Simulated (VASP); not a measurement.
BiSe: single point with PBEsol

The system is BiSe, a slab with vacuum.

```
CELL_PARAMETERS angstrom
4.26160 0.00000 0.00000
-2.13080 3.69065 0.00000
0.00000 0.00000 34.85689
ATOMIC_POSITIONS crystal
Se 0.33333 0.66667 0.21499
Se 0.66667 0.33333 0.31077
Se 0.00000 0.00000 0.40663
Se 0.00000 0.00000 0.59337
Se 0.33333 0.66667 0.68923
Se 0.66667 0.33333 0.78501
Bi 0.00000 0.00000 0.25710
Bi 0.33333 0.66667 0.36263
Bi 0.66667 0.33333 0.47481
Bi 0.33333 0.66667 0.52519
Bi 0.66667 0.33333 0.63737
Bi 0.00000 0.00000 0.74290
```

```json
{"Program": "VASP 6.6.1", "Task": "single point", "Functional": "PBEsol", "Potentials or basis": "VASP PAW PBE potentials, release 64 (Se, Bi_d)", "Cutoff": "520 eV", "k mesh": "9 × 9 × 1", "Occupations": "gaussian, width 0.1 eV", "Spin": "no spin polarisation"}
```

```yaml
Largest_force: 0.021 eV/Å
Band_gap_on_the_k_mesh: zero (bands 63 and 64 overlap by 0.05 eV)
```

Forces on the atoms (eV/Å):
```
Se   0.000  0.000 -0.014
Se   0.000  0.000 -0.001
Se   0.000  0.000  0.003
Se   0.000  0.000 -0.003
Se   0.000  0.000  0.001
Se   0.000  0.000  0.014
Bi   0.000  0.000  0.006
Bi   0.000  0.000 -0.004
Bi   0.000  0.000 -0.021
Bi   0.000  0.000  0.021
Bi   0.000  0.000  0.004
Bi   0.000  0.000 -0.006
```

Levels at points of the mesh, in eV from the Fermi level:
```csv
k point,band 59,band 60,band 61,band 62,band 63,band 64,band 65,band 66,band 67,band 68
"(0.00, 0.00, 0.00)",-1.57,-1.56,-0.65,-0.57,0.10,0.10,0.68,0.79,0.79,0.93
```

Wall time 54 min on 1 thread of AMD EPYC 7R43 64-Core Processor (Zen 3), with other jobs on the host, peak memory 0.75 GiB.

Caveat: the PAW data sets were made with another functional, which shifts forces and pressure a little; spin-orbit coupling is left out, which moves the levels of the heavy elements.
